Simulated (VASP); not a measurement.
# YN (Fm-3m) in VASP: notebook

YN is run at these levels: PBE, LDA; tasks: single point.

All numbers are computed with VASP 6.6.1; they aren't measurements. Logs are shortened: lines on timing, memory, paths and dates and some standing lists are left out, and cuts for length are marked.

**1. The cell of the first run**

The structure is cubic, space group Fm-3m (No. 225). The conventional cell has a = 4.877 Å, b = 4.877 Å, c = 4.877 Å, α = 90.00°, β = 90.00°, γ = 90.00°. Y (site symmetry m-3m) has 6 N at 2.44 Å within 3.2 Å. N (site symmetry m-3m) has 6 Y at 2.44 Å within 3.2 Å.

**2. Single point, PBE**

The input, INCAR:

```
SYSTEM = YN
PREC = Accurate
ENCUT = 600
EDIFF = 1E-6
ISMEAR = -1
SIGMA = 0.04
LREAL = .FALSE.
LASPH = .TRUE.
NELM = 120
ALGO = Normal
ISIF = 2
LWAVE = .FALSE.
LCHARG = .FALSE.
GGA = PE
NBANDS = 15
GGA_COMPAT = .FALSE.
```

The input, KPOINTS:

```
Automatic mesh
0
G
  6 6 6
  0 0 0
```

The input, POSCAR:

```
YN
1.0
    0.0000000000      2.4385000000      2.4385000000
    2.4385000000      0.0000000000      2.4385000000
    2.4385000000      2.4385000000      0.0000000000
Y N
1 1
Direct
    0.0000000000      0.0000000000      0.0000000000
    0.5000000000      0.5000000000      0.5000000000
```

Potentials or basis: VASP PAW PBE potentials, release 64 (Y_sv, N).

Run with:

```sh
cat potpaw_PBE.64/Y_sv/POTCAR potpaw_PBE.64/N/POTCAR > POTCAR
mpirun -np 1 vasp_std > vasp.out
```

OUTCAR:

```text
SYSTEM = YN
   PREC = Accurate
   ENCUT = 600
   EDIFF = 1E-6
   ISMEAR = -1
   LREAL = .FALSE.
   LASPH = .TRUE.
   NELM = 120
   ISIF = 2
   GGA = PE

 ion  position               nearest neighbor table
   1  0.000  0.000  0.000-   2 2.44   2 2.44   2 2.44   2 2.44   2 2.44   2 2.44
   2  0.500  0.500  0.500-   1 2.44   1 2.44   1 2.44   1 2.44   1 2.44   1 2.44

  LATTYP: Found a face centered cubic cell.
 ALAT       =     4.8770000000

  Lattice vectors:

 A1 = (   0.0000000000,   2.4385000000,   2.4385000000)
 A2 = (   2.4385000000,   0.0000000000,   2.4385000000)
 A3 = (   2.4385000000,   2.4385000000,   0.0000000000)

Analysis of symmetry for initial positions (statically):
=====================================================================
 Subroutine PRICEL returns:
 Original cell was already a primitive cell.

 Routine SETGRP: Setting up the symmetry group for a
 face centered cubic supercell.

 Subroutine GETGRP returns: Found 48 space group operations
 (whereof 48 operations were pure point group operations)
 out of a pool of 48 trial point group operations.

The static configuration has the point symmetry O_h .

Analysis of symmetry for dynamics (positions and initial velocities):
=====================================================================
 Subroutine PRICEL returns:
 Original cell was already a primitive cell.

 Routine SETGRP: Setting up the symmetry group for a
 face centered cubic supercell.

 Subroutine GETGRP returns: Found 48 space group operations
 (whereof 48 operations were pure point group operations)
 out of a pool of 48 trial point group operations.

The dynamic configuration has the point symmetry O_h .

 Subroutine INISYM returns: Found 48 space group operations
 (whereof 48 operations are pure point group operations),
 and found     1 'primitive' translations

----------------------------------------------------------------------------------------

                                     Primitive cell

  volume of cell :      29.0000

  direct lattice vectors                    reciprocal lattice vectors
     0.000000000  2.438500000  2.438500000    -0.205044084  0.205044084  0.205044084
     2.438500000  0.000000000  2.438500000     0.205044084 -0.205044084  0.205044084
     2.438500000  2.438500000  0.000000000     0.205044084  0.205044084 -0.205044084

  length of vectors
     3.448559772  3.448559772  3.448559772     0.355146772  0.355146772  0.355146772

  position of ions in fractional coordinates (direct lattice)
     0.000000000  0.000000000  0.000000000
     0.500000000  0.500000000  0.500000000

  ion indices of the primitive-cell ions
   primitive index   ion index
                 1           1
                 2           2

----------------------------------------------------------------------------------------

 KPOINTS: Automatic mesh

Automatic generation of k-mesh.
 Grid dimensions read from file:
 generate k-points for:    6    6    6

 Generating k-lattice:

  Cartesian coordinates                     Fractional coordinates (reciprocal lattice)
    -0.034174014  0.034174014  0.034174014     0.166666667  0.000000000  0.000000000
     0.034174014 -0.034174014  0.034174014     0.000000000  0.166666667  0.000000000
     0.034174014  0.034174014 -0.034174014     0.000000000  0.000000000  0.166666667

  Length of vectors
     0.059191129  0.059191129  0.059191129

  Shift w.r.t. Gamma in fractional coordinates (k-lattice)
     0.000000000  0.000000000  0.000000000

 Subroutine IBZKPT returns following result:
 ===========================================

 Found     16 irreducible k-points:

 Following reciprocal coordinates:
            Coordinates               Weight
  0.000000  0.000000  0.000000      1.000000
  0.166667  0.000000  0.000000      8.000000
  0.333333  0.000000  0.000000      8.000000
  0.500000  0.000000  0.000000      4.000000
  0.166667  0.166667  0.000000      6.000000
  0.333333  0.166667  0.000000     24.000000
[... 8 lines left out ...]
 -0.333333  0.333333  0.166667     24.000000
 -0.333333  0.500000  0.166667     12.000000
   k-points           NKPTS =     16   k-points in BZ     NKDIM =     16   number of bands    NBANDS=     15
   number of dos      NEDOS =    301   number of ions     NIONS =      2
   total plane-waves  NPLWV =  21952
   dimension x,y,z NGX =    28 NGY =   28 NGZ =   28
   dimension x,y,z NGXF=    56 NGYF=   56 NGZF=   56
   ions per type =               1   1
   NGX,Y,Z   is equivalent  to a cutoff of  13.50, 13.50, 13.50 a.u.
   NGXF,Y,Z  is equivalent  to a cutoff of  27.00, 27.00, 27.00 a.u.
 SYSTEM =  YN
   PREC   = accura    normal or accurate (medium, high low for compatibility)
   ISTART =      0    job   : 0-new  1-cont  2-samecut
   ICHARG =      2    charge: 1-file 2-atom 10-const
   ISPIN  =      1    spin polarized calculation?
   LNONCOLLINEAR =      F non collinear calculations
   LSORBIT =      F    spin-orbit coupling
   LASPH  =      T    aspherical Exc in radial PAW
   ENCUT  =  600.0 eV  44.10 Ry    6.64 a.u.   6.89  6.89  6.89*2*pi/ulx,y,z
   NELM   =    120;   NELMIN=  2; NELMDL= -5     # of ELM steps
   EDIFF  = 0.1E-05   stopping-criterion for ELM
   LREAL  =      F    real-space projection
   EDIFFG = 0.1E-04   stopping-criterion for IOM
   NSW    =      0    number of steps for IOM
   IBRION =     -1    ionic relax: 0-MD 1-quasi-New 2-CG
   NFREE  =      0    steps in history (QN), initial steepest desc. (CG)
   ISIF   =      2    stress and relaxation
   ISYM   =      2    0-nonsym 1-usesym 2-fastsym
   POTIM  = 0.5000    time-step for ionic-motion
   TEBEG  =    0.0;   TEEND  =   0.0 temperature during run
   PSTRESS=    0.0 pullay stress
   NELECT =      16.0000    total number of electrons
   NUPDOWN=      -1.0000    fix difference up-down
   EMIN   =  10.00;   EMAX   =-10.00  energy-range for DOS
   EFERMI =   0.00;   METHOD = LEGACY
   ISMEAR =    -1;   SIGMA  =   0.04  broadening in eV -4-tet -1-fermi 0-gaus
   EFERMI_NEDOS =   21; number of points for ismear=-14 and -15
   IALGO  =     38    algorithm
   IMIX   =      4    mixing-type and parameters
     AMIX     =   0.40;   BMIX     =  1.00
     AMIX_MAG =   1.60;   BMIX_MAG =  1.00
  volume/ion in A,a.u.               =      14.50        97.85
  Fermi-wavevector in a.u.,A,eV,Ry     =   1.342710  2.537353 24.529520  1.802869
  Thomas-Fermi vector in A             =   2.470842
   LORBIT       =      0    0 simple, 1 ext, 2 COOP (PROOUT), +10 PAW based schemes
   GGA     = PE    functional components
   LHFCALC =     F    Hartree Fock is set to
   AEXX    =    0.0000 exact exchange contribution
   IVDW    =     0    specifies the selected vdW correction
   LEPSILON=     F    determine dielectric tensor
   LRPA    =     F    only Hartree local field effects (RPA)
 non-spin polarized calculation
  energy-cutoff  :      600.00
  volume of cell :       29.00
 maximum number of plane-waves:       982
   NGX = 13   NGY = 13   NGZ = 13

 number of electron      16.0000002 magnetization

 Free energy of the ion-electron system (eV)
  ---------------------------------------------------
  ext. energy  EPLUGINS =         0.00000000
  ---------------------------------------------------
  free energy    TOTEN  =       -18.21731633 eV

  energy without entropy =      -18.21653143  energy(sigma->0) =      -18.21692388

 E-fermi :   4.2909     XC(G=0): -11.2805

 val. band max:        4.2084403497   @ k =   0.0000   0.0000   0.0000
 cond. band min:       4.3732417895   @ k =   0.5000   0.5000   0.0000
 fundamental gap:      0.1648014398
 Fermi energy:         4.2908523840

 k-point     1 :       0.0000    0.0000    0.0000
  band No.  band energies     occupation
      1     -36.6050      2.00000
      2     -16.2418      2.00000
      3     -16.2418      2.00000
      4     -16.2418      2.00000
      5      -8.7262      2.00000
      6       4.2084      1.77397
      7       4.2084      1.77397
      8       4.2084      1.77397
      9       7.3489      0.00000
     10       7.3489      0.00000
     11       7.3489      0.00000
     12       8.4228      0.00000
     13       9.3463      0.00000
     14       9.3463      0.00000
     15      15.0567      0.00000

 k-point     2 :       0.1667    0.0000    0.0000
  band No.  band energies     occupation
      1     -36.5745      2.00000
      2     -16.5655      2.00000
      3     -16.2635      2.00000
      4     -16.2635      2.00000
      5      -8.2666      2.00000
      6       2.7869      2.00000
      7       3.4099      2.00000
      8       3.4099      2.00000
      9       7.5498      0.00000
     10       7.9962      0.00000
     11       7.9962      0.00000
     12       9.7932      0.00000
     13      10.6247      0.00000
     14      10.6247      0.00000
     15      16.7023      0.00000

 k-point     3 :       0.3333    0.0000    0.0000
  band No.  band energies     occupation
      1     -36.5127      2.00000
      2     -17.1366      2.00000
      3     -16.3061      2.00000
      4     -16.3061      2.00000
      5      -7.3787      2.00000
      6       0.8955      2.00000
      7       2.3480      2.00000
      8       2.3480      2.00000
      9       8.4879      0.00000
     10       9.5318      0.00000
     11       9.5318      0.00000
     12      11.4839      0.00000
     13      12.9938      0.00000
     14      12.9938      0.00000
     15      18.2155      0.00000
[... 199 lines left out ...]
 k-point    15 :      -0.3333    0.3333    0.1667
  band No.  band energies     occupation
      1     -36.4520      2.00000
      2     -17.0654      2.00000
      3     -16.7232      2.00000
      4     -16.4994      2.00000
      5      -7.5837      2.00000
      6       1.4744      2.00000
      7       2.5157      2.00000
      8       2.5334      2.00000
      9       8.4144      0.00000
     10       8.6165      0.00000
     11      11.5646      0.00000
     12      12.0075      0.00000
     13      13.5056      0.00000
     14      16.2383      0.00000
     15      16.6951      0.00000

 k-point    16 :      -0.3333    0.5000    0.1667
  band No.  band energies     occupation
      1     -36.4422      2.00000
      2     -16.9799      2.00000
      3     -16.7131      2.00000
      4     -16.6415      2.00000
      5      -7.9192      2.00000
      6       2.4352      2.00000
      7       2.6461      2.00000
      8       2.8587      2.00000
      9       6.6121      0.00000
     10       9.9018      0.00000
     11      11.5028      0.00000
     12      12.1739      0.00000
     13      12.8146      0.00000
     14      16.0904      0.00000
     15      16.3570      0.00000

------------------------ aborting loop because EDIFF is reached ----------------------------------------

  FORCE on cell =-STRESS in cart. coord.  units (eV):
  Direction    XX          YY          ZZ          XY          YZ          ZX
  --------------------------------------------------------------------------------------
  -------------------------------------------------------------------------------------
  Total        0.5085353      0.5085353      0.5085353     -0.0000000     -0.0000000      0.0000000
  in kB       28.0952846     28.0952846     28.0952846     -0.0000000     -0.0000000      0.0000000
  external PRESSURE =      28.0952846 kB  Pullay stress =       0.0000000 kB

 VOLUME and BASIS-vectors are now :
 -----------------------------------------------------------------------------
  energy-cutoff  :      600.00
  volume of cell :       29.00
      direct lattice vectors                 reciprocal lattice vectors
     0.000000000  2.438500000  2.438500000    -0.205044084  0.205044084  0.205044084
     2.438500000  0.000000000  2.438500000     0.205044084 -0.205044084  0.205044084
     2.438500000  2.438500000  0.000000000     0.205044084  0.205044084 -0.205044084

 POSITION                                       TOTAL-FORCE (eV/Angst)
 -----------------------------------------------------------------------------------
      0.00000      0.00000      0.00000         0.000000      0.000000      0.000000
      2.43850      2.43850      2.43850         0.000000     -0.000000     -0.000000
 -----------------------------------------------------------------------------------
    total drift:                                0.000000      0.000000      0.000000

  FREE ENERGIE OF THE ION-ELECTRON SYSTEM (eV)
  ---------------------------------------------------
  free  energy   TOTEN  =       -18.2173163301 eV

  energy  without entropy=      -18.2165314321  energy(sigma->0) =      -18.21692388
```

It took 8.1 s on 1 thread of Intel Xeon 6975P-C (Granite Rapids), shared host; peak memory 0.17 GiB.

What came out:

```yaml
Free_energy: -18.2173 eV
Pressure: 2.8 GPa
Band_gap_on_the_k_mesh: 0.16 eV (least direct gap 0.55 eV)
```

**3. Single point, LDA**

The input, INCAR:

```
  ALGO = Normal
  EDIFF = 1E-6
  ENCUT = 600
  GGA_COMPAT = F
  ISIF = 2
  ISMEAR = 0
  LASPH = T
  LCHARG = T
  LELF = T
  LREAL = F
  LVHAR = T
  LWAVE = F
  NBANDS = 15
  NELM = 120
  PREC = Accurate
  SIGMA = 0.02
```

The input, KPOINTS:

```
k-points
0
Gamma
  9 9 9
```

POSCAR is that of step 2.

Potentials or basis: VASP PAW LDA potentials, release 64 (Y_sv, N).

Run with:

```sh
cat potpaw_LDA.64/Y_sv/POTCAR potpaw_LDA.64/N/POTCAR > POTCAR
mpirun -np 1 vasp_std > vasp.out
```

It took 11 s on 1 thread of AMD EPYC 9R45 (Zen 5), shared host; peak memory 0.14 GiB.

It converged, with:

```yaml
Free_energy: -19.8689 eV
Pressure: -5.8 GPa
Band_gap_on_the_k_mesh: 0.13 eV (least direct gap 0.53 eV)
```

Levels at points of the mesh, in eV from the valence-band top:
| k point | band 6 | band 7 | band 8 | band 9 | band 10 | band 11 |
| --- | --- | --- | --- | --- | --- | --- |
| (0.00, 0.00, 0.00) | 0.00 | 0.00 | 0.00 | 3.06 | 3.06 | 3.06 |

Caveat: the cell stands under tension; an odd mesh through Γ misses points on the zone boundary, where band edges can lie.

**4. Single point, PBE**

The input, INCAR:

```
PREC = Accurate
ENCUT = 600
EDIFF = 1E-6
ISMEAR = 0
SIGMA = 0.02
LREAL = False
LASPH = True
NELM = 120
ALGO = Normal
ISIF = 2
LWAVE = False
LCHARG = False
GGA = PE
NBANDS = 15
GGA_COMPAT = False
```

The input, KPOINTS:

```
regular mesh
0
Gamma
  9 9 9
```

POSCAR is that of step 3.

Potentials or basis: VASP PAW PBE potentials, release 64 (Y_sv, N).

Run with:

```sh
cat potpaw_PBE.64/Y_sv/POTCAR potpaw_PBE.64/N/POTCAR > POTCAR
mpirun -np 1 vasp_std > vasp.out
```

OUTCAR:

```text
PREC = Accurate
   ENCUT = 600
   EDIFF = 1E-6
   ISMEAR = 0
   LREAL = False
   LASPH = True
   NELM = 120
   ISIF = 2
   GGA = PE

 ion  position               nearest neighbor table
   1  0.000  0.000  0.000-   2 2.44   2 2.44   2 2.44   2 2.44   2 2.44   2 2.44
   2  0.500  0.500  0.500-   1 2.44   1 2.44   1 2.44   1 2.44   1 2.44   1 2.44

  LATTYP: Found a face centered cubic cell.
 ALAT       =     4.8770000000

  Lattice vectors:

 A1 = (   0.0000000000,   2.4385000000,   2.4385000000)
 A2 = (   2.4385000000,   0.0000000000,   2.4385000000)
 A3 = (   2.4385000000,   2.4385000000,   0.0000000000)

Analysis of symmetry for initial positions (statically):
=====================================================================
 Subroutine PRICEL returns:
 Original cell was already a primitive cell.

 Routine SETGRP: Setting up the symmetry group for a
 face centered cubic supercell.

 Subroutine GETGRP returns: Found 48 space group operations
 (whereof 48 operations were pure point group operations)
 out of a pool of 48 trial point group operations.

The static configuration has the point symmetry O_h .

Analysis of symmetry for dynamics (positions and initial velocities):
[... 168 lines left out ...]
      1     -36.6028      2.00000
      2     -16.2397      2.00000
      3     -16.2397      2.00000
      4     -16.2397      2.00000
      5      -8.7350      2.00000
      6       4.1988      2.00000
      7       4.1988      2.00000
      8       4.1988      2.00000
      9       7.3496      0.00000
     10       7.3496      0.00000
     11       7.3496      0.00000
     12       8.4186      0.00000
     13       9.3469      0.00000
     14       9.3469      0.00000
[... 401 lines left out ...]
      2     -17.0917      2.00000
      3     -16.5629      2.00000
      4     -16.5629      2.00000
      5      -8.2571      2.00000
      6       2.5521      2.00000
      7       3.7980      2.00000
      8       3.7980      2.00000
      9       4.4338      0.00000
     10      11.0272      0.00000
     11      11.3807      0.00000
     12      12.0816      0.00000
     13      12.0816      0.00000
     14      14.4746      0.00000
     15      16.1231      0.00000

 [... further k-points ...]
[... 5 lines left out ...]
  --------------------------------------------------------------------------------------
  -------------------------------------------------------------------------------------
  Total        0.4895034      0.4895034      0.4895034      0.0000000      0.0000000      0.0000000
  in kB       27.0438193     27.0438193     27.0438193      0.0000000      0.0000000      0.0000000
  external PRESSURE =      27.0438193 kB  Pullay stress =       0.0000000 kB

 VOLUME and BASIS-vectors are now :
 -----------------------------------------------------------------------------
  energy-cutoff  :      600.00
  volume of cell :       29.00
      direct lattice vectors                 reciprocal lattice vectors
     0.000000000  2.438500000  2.438500000    -0.205044084  0.205044084  0.205044084
     2.438500000  0.000000000  2.438500000     0.205044084 -0.205044084  0.205044084
     2.438500000  2.438500000  0.000000000     0.205044084  0.205044084 -0.205044084

 POSITION                                       TOTAL-FORCE (eV/Angst)
 -----------------------------------------------------------------------------------
      0.00000      0.00000      0.00000        -0.000000      0.000000     -0.000000
      2.43850      2.43850      2.43850         0.000000     -0.000000      0.000000
 -----------------------------------------------------------------------------------
    total drift:                                0.000000      0.000000      0.000000

  FREE ENERGIE OF THE ION-ELECTRON SYSTEM (eV)
  ---------------------------------------------------
  free  energy   TOTEN  =       -18.2253715983 eV

  energy  without entropy=      -18.2253715983  energy(sigma->0) =      -18.22537160
```

It took 12 s on 1 thread of AMD EPYC 9R45 (Zen 5), shared host; peak memory 0.15 GiB.

What came out:

```
Free energy            : -18.2254 eV
Pressure               : 2.7 GPa
Band gap on the k mesh : 0.23 eV (least direct gap 0.64 eV)
```

Levels at points of the mesh, in eV from the valence-band top:
| k point | band 4 | band 5 | band 6 | band 7 | band 8 | band 9 | band 10 | band 11 | band 12 | band 13 |
| --- | --- | --- | --- | --- | --- | --- | --- | --- | --- | --- |
| (0.00, 0.00, 0.00) | -20.44 | -12.93 | 0.00 | 0.00 | 0.00 | 3.15 | 3.15 | 3.15 | 4.22 | 5.15 |

Caveat: an odd mesh through Γ misses points on the zone boundary, where band edges can lie.

**5. The runs side by side**

| level | potentials or basis | k mesh | smearing | gap on the mesh (eV) | pressure (GPa) |
| --- | --- | --- | --- | --- | --- |
| PBE | VASP PAW PBE potentials, release 64 (Y_sv, N) | 6 × 6 × 6 | fermi-dirac 0.04 eV | 0.16 | 2.8 |
| LDA | VASP PAW LDA potentials, release 64 (Y_sv, N) | 9 × 9 × 9 | gaussian 0.02 eV | 0.13 | -5.8 |
| PBE | VASP PAW PBE potentials, release 64 (Y_sv, N) | 9 × 9 × 9 | gaussian 0.02 eV | 0.23 | 2.7 |

Alike in all rows: task single point; no spin polarisation; cell as given; cutoff (eV) 600.

Caveats: an odd mesh through Γ misses points on the zone boundary, where band edges can lie (at least some runs); the cell stands under tension (at least some runs).

Absolute energies hang on the potentials; compare differences alone.
